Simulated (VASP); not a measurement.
A run of VASP 6.6.1 is set up as follows.

Contents of INCAR:

```
  PREC = Accurate
  ENCUT = 500
  EDIFF = 1E-6
  ISMEAR = 0
  SIGMA = 0.1
  LREAL = False
  LASPH = True
  NELM = 120
  ALGO = Normal
  ISIF = 2
  LWAVE = False
  LCHARG = False
  NBANDS = 35
  GGA_COMPAT = False
```

KPOINTS

```
regular mesh
0
Gamma
  6 6 6
```

POSCAR

```
Ta2Si
1.0
   -3.0877629443      3.0877629443      2.5236412193
    3.0877629443     -3.0877629443      2.5236412193
    3.0877629443      3.0877629443     -2.5236412193
Ta Si
4 2
Direct
    0.6635932100      0.8364067900      0.5000000000
    0.8364067900      0.3364067900      0.1728135800
    0.3364067900      0.1635932100      0.5000000000
    0.1635932100      0.6635932100      0.8271864200
    0.2500000000      0.2500000000      0.0000000000
    0.7500000000      0.7500000000      0.0000000000
```

Potentials or basis: VASP PAW LDA potentials, release 64 (Ta_pv, Si).

The run is started by

```sh
$ cat potpaw_LDA.64/Ta_pv/POTCAR potpaw_LDA.64/Si/POTCAR > POTCAR
$ mpirun -np 1 vasp_std > vasp.out
```

Q: Estimate the pressure.

A: -6.8 GPa.

Q: What does it give for the band gap on the k mesh?

A: Zero (bands 26 and 27 overlap by 0.58 eV).

Q: Predict the largest force.

A: 0.060 eV/Å.

Stress tensor (GPa, compression positive):
```
-7.44  0.00  0.00
 0.00 -7.44  0.00
 0.00  0.00 -5.43
```

Caveat: the cell stands under tension; spin-orbit coupling is left out, which moves the levels of the heavy elements.

Timing: the LDA single point behind this (6 atoms in its input) took 2 min of wall time on one MPI rank of Intel Xeon (Emerald Rapids). The host was shared with other jobs, which can slow a run.
